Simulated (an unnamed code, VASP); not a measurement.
## One calculation of SiO2, two programs

```
CELL_PARAMETERS angstrom
-2.38858 2.41461 3.76976
2.37049 -2.34789 3.71597
2.42111 2.38041 -3.72745
ATOMIC_POSITIONS crystal
Si 0.96925 0.99777 0.99925
Si 0.72661 0.28977 0.53905
O 0.95001 0.63833 0.84845
O 0.36643 0.23309 0.36250
O 0.73752 0.12181 0.13937
O 0.88227 0.01968 0.64493
```

Change from the starting cell: all atoms moved at random (sigma 0.1 Å), cell strained at random (1 %).

Alike in both runs: task single point; functional LDA; k mesh 6 × 6 × 8; occupations gaussian, width 0.02 eV; no spin polarisation.

```csv
,VASP,unnamed code
version,VASP 6.6.1,unnamed code
potentials or method,"VASP PAW LDA potentials, release 64 (Si, O), cutoff 520 eV","scalar-relativistic, plane waves, PAW"
valence electrons in the cell,32,32
```

VASP gave:

| Quantity | Value |
| --- | --- |
| gap on the k mesh at the Fermi level (eV) | 5.43 |
| least direct gap on the mesh (eV) | 5.43 |
| pressure (GPa) | 5.6 |
| traceless stress, the component that is largest in VASP (GPa) | 12.35 |
| rms of the force components (eV/Å) | 2.841 |

Problem. Which values does the unnamed code return?

Solution. gap on the k mesh at the Fermi level (eV): 5.42; least direct gap on the mesh (eV): 5.42; pressure (GPa): 5.1; traceless stress, the component that is largest in VASP (GPa): 12.37; rms of the force components (eV/Å): 2.826.

LDA's correlation is that of Perdew and Zunger in VASP and of Perdew and Wang (1992) in the unnamed code. Atom by atom the forces differ by 0.037 eV/Å (rms over components).

Run times:

|  | VASP | unnamed code |
| --- | --- | --- |
| wall time | not given | 26 s |
| run on | 1 core | 1 thread |
| processor | Intel Xeon 6975P-C (Granite Rapids) | Intel Xeon Platinum 8375C (Ice Lake) |
| launch command | `mpirun -np 1 vasp_std > vasp.out` | `dft run input.yaml --threads 1 --pin off --max-ram 2560MiB --backend cpu --events-out ev --progress --plain --runs-dir out` |

Each run was timed once on a shared host, so it is rough. A time includes anything else that the run computed. The unnamed code was a development build.
